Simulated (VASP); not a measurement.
# SmF (C2/m) in VASP: notebook

The runs below take SmF through single point, relaxation of cell and atoms, with PBE.

Program: VASP 6.6.1. These are calculated values, not measurements. Logs are shortened: lines on timing, memory, paths and dates and some standing lists are left out, and cuts for length are marked.

## 1. The cell of the first run

It takes space group C2/m (No. 12, monoclinic). Conventional cell: a = 6.875 Å, b = 3.108 Å, c = 3.918 Å, α = 90.00°, β = 90.76°, γ = 90.00°. Within 3.3 Å of Sm (site symmetry 2/m) lie 4 F at 2.50 Å and 2 Sm at 3.11 Å. Within 3.3 Å of F (site symmetry 2/m) lie 4 Sm at 2.50 Å and 2 F at 3.11 Å.

## 2. Single point, PBE

The input, INCAR:

```
SYSTEM = SmF
ALGO = Normal
EDIFF = 1E-6
ENCUT = 600
GGA = PE
GGA_COMPAT = .FALSE.
ISIF = 2
ISMEAR = 0
LASPH = .TRUE.
LCHARG = .FALSE.
LMAXMIX = 6
LREAL = .FALSE.
LWAVE = .FALSE.
NBANDS = 16
NELM = 200
PREC = Accurate
SIGMA = 0.1
```

The input, KPOINTS:

```
k-points
0
G
  6 6 4
  0 0 0
```

The input, POSCAR:

```
SmF
1.0
    3.4373598171     -1.5542206897      0.0000000000
    3.4373598171      1.5542206897      0.0000000000
   -0.0520045829      0.0000000000      3.9175561622
Sm F
1 1
Direct
    0.0000000000      0.0000000000      0.5000000000
    0.5000000000      0.5000000000      0.0000000000
```

Potentials or basis: VASP PAW PBE potentials, release 64 (Sm_3, F), 4f in core.

Run with:

```bash
> cat potpaw_PBE.64/Sm_3/POTCAR potpaw_PBE.64/F/POTCAR > POTCAR
> mpirun -np 1 vasp_std > vasp.out
```

OUTCAR:

```text
SYSTEM = SmF
   EDIFF = 1E-6
   ENCUT = 600
   GGA = PE
   ISIF = 2
   ISMEAR = 0
   LASPH = .TRUE.
   LREAL = .FALSE.
   NELM = 200
   PREC = Accurate

 ion  position               nearest neighbor table
   1  0.000  0.000  0.500-   2 2.50   2 2.50   2 2.50   2 2.50
   2  0.500  0.500  0.000-   1 2.50   1 2.50   1 2.50   1 2.50

  LATTYP: Found a base centered monoclinic cell.
 ALAT       =     6.8747196342
 B/A-ratio  =     0.4521553670
 C/A-ratio  =     0.5698997966
 COS(beta)  =    -0.0132735816

  Lattice vectors:

 A1 = (   3.4373598171,  -1.5542206897,   0.0000000000)
 A2 = (   3.4373598171,   1.5542206897,   0.0000000000)
 A3 = (  -0.0520045829,   0.0000000000,   3.9175561622)

Analysis of symmetry for initial positions (statically):
=====================================================================
 Subroutine PRICEL returns:
 Original cell was already a primitive cell.

 Routine SETGRP: Setting up the symmetry group for a
 base centered monoclinic supercell.

 Subroutine GETGRP returns: Found  4 space group operations
 (whereof  4 operations were pure point group operations)
 out of a pool of  4 trial point group operations.

The static configuration has the point symmetry C_2h.

Analysis of symmetry for dynamics (positions and initial velocities):
=====================================================================
 Subroutine PRICEL returns:
 Original cell was already a primitive cell.

 Routine SETGRP: Setting up the symmetry group for a
 base centered monoclinic supercell.

 Subroutine GETGRP returns: Found  4 space group operations
 (whereof  4 operations were pure point group operations)
 out of a pool of  4 trial point group operations.

The dynamic configuration has the point symmetry C_2h.

 Subroutine INISYM returns: Found  4 space group operations
 (whereof  4 operations are pure point group operations),
 and found     1 'primitive' translations

----------------------------------------------------------------------------------------

                                     Primitive cell

  volume of cell :      41.8584

  direct lattice vectors                    reciprocal lattice vectors
     3.437359817 -1.554220690  0.000000000     0.145460477 -0.321704635  0.001930952
     3.437359817  1.554220690  0.000000000     0.145460477  0.321704635  0.001930952
    -0.052004583  0.000000000  3.917556162     0.000000000  0.000000000  0.255261178

  length of vectors
     3.772405660  3.772405660  3.917901321     0.353067064  0.353067064  0.255261178

  position of ions in fractional coordinates (direct lattice)
     1.000000000  1.000000000  0.500000000
     0.500000000  0.500000000  0.000000000

  ion indices of the primitive-cell ions
   primitive index   ion index
                 1           1
                 2           2

----------------------------------------------------------------------------------------

 KPOINTS: k-points

Automatic generation of k-mesh.
 Grid dimensions read from file:
 generate k-points for:    6    6    4

 Generating k-lattice:

  Cartesian coordinates                     Fractional coordinates (reciprocal lattice)
     0.024243413 -0.053617439  0.000321825     0.166666667  0.000000000  0.000000000
     0.024243413  0.053617439  0.000321825     0.000000000  0.166666667  0.000000000
     0.000000000  0.000000000  0.063815294     0.000000000  0.000000000  0.250000000

  Length of vectors
     0.058844511  0.058844511  0.063815294

  Shift w.r.t. Gamma in fractional coordinates (k-lattice)
     0.000000000  0.000000000  0.000000000

 Subroutine IBZKPT returns following result:
 ===========================================

 Found     47 irreducible k-points:

 Following reciprocal coordinates:
            Coordinates               Weight
  0.000000  0.000000  0.000000      1.000000
  0.166667  0.000000  0.000000      4.000000
  0.333333 -0.000000  0.000000      4.000000
  0.500000  0.000000 -0.000000      2.000000
  0.166667  0.166667  0.000000      2.000000
  0.333333  0.166667 -0.000000      4.000000
[... 16 lines left out ...]
 -0.333333  0.166667  0.250000      4.000000
 -0.166667  0.166667  0.250000      4.000000
 [... further k-points ...]
   k-points           NKPTS =     47   k-points in BZ     NKDIM =     47   number of bands    NBANDS=     16
   number of dos      NEDOS =    301   number of ions     NIONS =      2
   total plane-waves  NPLWV =  28800
   dimension x,y,z NGX =    30 NGY =   30 NGZ =   32
   dimension x,y,z NGXF=    60 NGYF=   60 NGZF=   64
   ions per type =               1   1
   NGX,Y,Z   is equivalent  to a cutoff of  13.22, 13.22, 13.58 a.u.
   NGXF,Y,Z  is equivalent  to a cutoff of  26.44, 26.44, 27.16 a.u.
 SYSTEM =  SmF
   PREC   = accura    normal or accurate (medium, high low for compatibility)
   ISTART =      0    job   : 0-new  1-cont  2-samecut
   ICHARG =      2    charge: 1-file 2-atom 10-const
   ISPIN  =      1    spin polarized calculation?
   LNONCOLLINEAR =      F non collinear calculations
   LSORBIT =      F    spin-orbit coupling
   LASPH  =      T    aspherical Exc in radial PAW
   ENCUT  =  600.0 eV  44.10 Ry    6.64 a.u.   7.53  7.53  7.83*2*pi/ulx,y,z
   NELM   =    200;   NELMIN=  2; NELMDL= -5     # of ELM steps
   EDIFF  = 0.1E-05   stopping-criterion for ELM
   LREAL  =      F    real-space projection
   EDIFFG = 0.1E-04   stopping-criterion for IOM
   NSW    =      0    number of steps for IOM
   IBRION =     -1    ionic relax: 0-MD 1-quasi-New 2-CG
   NFREE  =      0    steps in history (QN), initial steepest desc. (CG)
   ISIF   =      2    stress and relaxation
   ISYM   =      2    0-nonsym 1-usesym 2-fastsym
   POTIM  = 0.5000    time-step for ionic-motion
   TEBEG  =    0.0;   TEEND  =   0.0 temperature during run
   PSTRESS=    0.0 pullay stress
   NELECT =      18.0000    total number of electrons
   NUPDOWN=      -1.0000    fix difference up-down
   EMIN   =  10.00;   EMAX   =-10.00  energy-range for DOS
   EFERMI =   0.00;   METHOD = LEGACY
   ISMEAR =     0;   SIGMA  =   0.10  broadening in eV -4-tet -1-fermi 0-gaus
   EFERMI_NEDOS =   21; number of points for ismear=-14 and -15
   IALGO  =     38    algorithm
   IMIX   =      4    mixing-type and parameters
     AMIX     =   0.40;   BMIX     =  1.00
     AMIX_MAG =   1.60;   BMIX_MAG =  1.00
  volume/ion in A,a.u.               =      20.93       141.24
  Fermi-wavevector in a.u.,A,eV,Ry     =   1.235676  2.335090 20.774678  1.526896
  Thomas-Fermi vector in A             =   2.370316
   LORBIT       =      0    0 simple, 1 ext, 2 COOP (PROOUT), +10 PAW based schemes
   GGA     = PE    functional components
   LHFCALC =     F    Hartree Fock is set to
   AEXX    =    0.0000 exact exchange contribution
   IVDW    =     0    specifies the selected vdW correction
   LEPSILON=     F    determine dielectric tensor
   LRPA    =     F    only Hartree local field effects (RPA)
 non-spin polarized calculation
 Gauss-broadening in eV      SIGMA  =   0.10
  energy-cutoff  :      600.00
  volume of cell :       41.86
 maximum number of plane-waves:      1434
   NGX = 15   NGY = 15   NGZ = 15

 number of electron      18.0000000 magnetization

 Free energy of the ion-electron system (eV)
  ---------------------------------------------------
  ext. energy  EPLUGINS =         0.00000000
  ---------------------------------------------------
  free energy    TOTEN  =       -10.92789065 eV

  energy without entropy =      -10.92311675  energy(sigma->0) =      -10.92550370

 E-fermi :   4.0547     XC(G=0):  -9.6919

 val. band max:        4.0536061662   @ k =  -0.3333   0.3333   0.2500
 cond. band min:       4.0852676832   @ k =  -0.1667   0.1667   0.5000
 fundamental gap:      0.0316615170
 Fermi energy:         4.0547216811

 k-point     1 :       0.0000    0.0000    0.0000
  band No.  band energies     occupation
      1     -37.9977      2.00000
      2     -22.1139      2.00000
      3     -17.6301      2.00000
      4     -17.0131      2.00000
      5     -16.4992      2.00000
      6      -3.4098      2.00000
[... 8 lines left out ...]
     15      12.0940      0.00000
     16      14.2522      0.00000

 k-point     2 :       0.1667    0.0000    0.0000
  band No.  band energies     occupation
      1     -37.9468      2.00000
      2     -22.1544      2.00000
      3     -17.5488      2.00000
      4     -17.0286      2.00000
      5     -16.8314      2.00000
      6      -3.7421      2.00000
[... 8 lines left out ...]
     15      13.1242      0.00000
     16      14.2741      0.00000

 k-point     3 :       0.3333   -0.0000    0.0000
  band No.  band energies     occupation
      1     -37.8428      2.00000
      2     -22.2595      2.00000
      3     -17.4298      2.00000
      4     -17.3794      2.00000
      5     -17.0223      2.00000
      6      -4.4326      2.00000
[... 8 lines left out ...]
     15      12.2946      0.00000
     16      14.3170      0.00000

 k-point     4 :       0.5000    0.0000   -0.0000
  band No.  band energies     occupation
      1     -37.7897      2.00000
      2     -22.3254      2.00000
      3     -17.6734      2.00000
      4     -17.2910      2.00000
      5     -17.0296      2.00000
      6      -4.7748      2.00000
[... 8 lines left out ...]
     15      13.2790      0.00000
     16      14.1259      0.00000

 k-point     5 :       0.1667    0.1667    0.0000
  band No.  band energies     occupation
      1     -37.9886      2.00000
      2     -22.1071      2.00000
      3     -17.6155      2.00000
      4     -17.1503      2.00000
      5     -16.5141      2.00000
      6      -3.4052      2.00000
[... 8 lines left out ...]
     15      13.4407      0.00000
     16      13.7307      0.00000

 k-point     6 :       0.3333    0.1667   -0.0000
  band No.  band energies     occupation
      1     -37.9330      2.00000
      2     -22.1446      2.00000
      3     -17.5265      2.00000
      4     -17.2365      2.00000
      5     -16.8476      2.00000
      6      -3.7364      2.00000
[... 8 lines left out ...]
     15      12.4173      0.00000
     16      15.3045      0.00000

 k-point     7 :       0.5000    0.1667   -0.0000
  band No.  band energies     occupation
      1     -37.8334      2.00000
      2     -22.2537      2.00000
      3     -17.4499      2.00000
      4     -17.3640      2.00000
      5     -17.1514      2.00000
      6      -4.4303      2.00000
[... 8 lines left out ...]
     15      11.3262      0.00000
     16      14.1329      0.00000

 k-point     8 :      -0.3333    0.1667    0.0000
  band No.  band energies     occupation
      1     -37.7897      2.00000
      2     -22.3251      2.00000
      3     -17.6597      2.00000
      4     -17.2910      2.00000
      5     -17.0471      2.00000
      6      -4.7650      2.00000
[... 8 lines left out ...]
     15      12.7223      0.00000
     16      14.6420      0.00000

 k-point     9 :      -0.1667    0.1667    0.0000
  band No.  band energies     occupation
      1     -37.8475      2.00000
      2     -22.2622      2.00000
      3     -17.4049      2.00000
      4     -17.3871      2.00000
      5     -16.9741      2.00000
      6      -4.4232      2.00000
[... 8 lines left out ...]
     15      12.9783      0.00000
     16      14.4025      0.00000
[... 172 lines left out ...]
 k-point    19 :      -0.1667    0.0000    0.2500
  band No.  band energies     occupation
      1     -37.9368      2.00000
      2     -22.2996      2.00000
      3     -17.3990      2.00000
      4     -17.0148      2.00000
      5     -16.8340      2.00000
      6      -4.2047      2.00000
[... 8 lines left out ...]
     15      10.9188      0.00000
     16      15.6640      0.00000

 k-point    20 :       0.1667    0.1667    0.2500
  band No.  band energies     occupation
      1     -37.9777      2.00000
      2     -22.3315      2.00000
      3     -17.3013      2.00000
      4     -17.1359      2.00000
      5     -16.4897      2.00000
      6      -3.9993      2.00000
[... 8 lines left out ...]
     15      11.4654      0.00000
     16      14.3285      0.00000

 k-point    21 :       0.3333    0.1667    0.2500
  band No.  band energies     occupation
      1     -37.9231      2.00000
      2     -22.2858      2.00000
      3     -17.3881      2.00000
      4     -17.2192      2.00000
      5     -16.8450      2.00000
      6      -4.1939      2.00000
[... 8 lines left out ...]
     15      12.5361      0.00000
     16      13.6840      0.00000

 k-point    22 :       0.5000    0.1667    0.2500
  band No.  band energies     occupation
      1     -37.8256      2.00000
      2     -22.2227      2.00000
      3     -17.7316      2.00000
      4     -17.3287      2.00000
      5     -17.1430      2.00000
      6      -4.3723      2.00000
[... 8 lines left out ...]
     15      11.8907      0.00000
     16      13.4484      0.00000

 k-point    23 :      -0.3333    0.1667    0.2500
  band No.  band energies     occupation
      1     -37.7829      2.00000
      2     -22.2077      2.00000
      3     -17.9421      2.00000
      4     -17.4571      2.00000
      5     -17.0376      2.00000
      6      -4.2141      2.00000
[... 8 lines left out ...]
     15      12.4730      0.00000
     16      13.8271      0.00000

 k-point    24 :      -0.1667    0.1667    0.2500
  band No.  band energies     occupation
      1     -37.8395      2.00000
      2     -22.2362      2.00000
      3     -17.7123      2.00000
      4     -17.3243      2.00000
      5     -16.9640      2.00000
      6      -4.3720      2.00000
[... 8 lines left out ...]
     15      11.4984      0.00000
     16      14.1156      0.00000

 [... further k-points ...]

------------------------ aborting loop because EDIFF is reached ----------------------------------------

  FORCE on cell =-STRESS in cart. coord.  units (eV):
  Direction    XX          YY          ZZ          XY          YZ          ZX
  --------------------------------------------------------------------------------------
  -------------------------------------------------------------------------------------
  Total        0.2956424      0.1366447     -0.0246428      0.0000000      0.0000000      0.0325753
  in kB       11.3160385      5.2302258     -0.9432319      0.0000000      0.0000000      1.2468564
  external PRESSURE =       5.2010108 kB  Pullay stress =       0.0000000 kB

 VOLUME and BASIS-vectors are now :
 -----------------------------------------------------------------------------
  energy-cutoff  :      600.00
  volume of cell :       41.86
      direct lattice vectors                 reciprocal lattice vectors
     3.437359817 -1.554220690  0.000000000     0.145460477 -0.321704635  0.001930952
     3.437359817  1.554220690  0.000000000     0.145460477  0.321704635  0.001930952
    -0.052004583  0.000000000  3.917556162     0.000000000  0.000000000  0.255261178

 POSITION                                       TOTAL-FORCE (eV/Angst)
 -----------------------------------------------------------------------------------
     -0.02600      0.00000      1.95878        -0.000000     -0.000000      0.000000
      3.43736      0.00000      0.00000         0.000000      0.000000      0.000000
 -----------------------------------------------------------------------------------
    total drift:                                0.000000      0.000000     -0.000000

  FREE ENERGIE OF THE ION-ELECTRON SYSTEM (eV)
  ---------------------------------------------------
  free  energy   TOTEN  =       -10.9278906487 eV

  energy  without entropy=      -10.9231167510  energy(sigma->0) =      -10.92550370
```

Wall time 46 s (1 thread of AMD EPYC 7R43 (Zen 3), shared host); peak memory 0.16 GiB.

What came out:

| Property | Result |
| --- | --- |
| Free energy | -10.9279 eV |
| Pressure | 0.5 GPa |
| Band gap on the k mesh | zero (bands 9 and 10 overlap by 1.41 eV) |

Caveat: the k points lie up to 0.40 Å⁻¹ apart, too coarse for converged energies and pressures of a metal; spin-orbit coupling is left out, which moves the levels of the heavy elements; the 4f electrons are frozen in the core, so they carry no moment and show no levels; the run has no spin polarisation. With open d or f shells a metallic result of PBE can be an artefact of self-interaction; +U or a hybrid may open a gap.

(Part 1 of 2 ends here.)
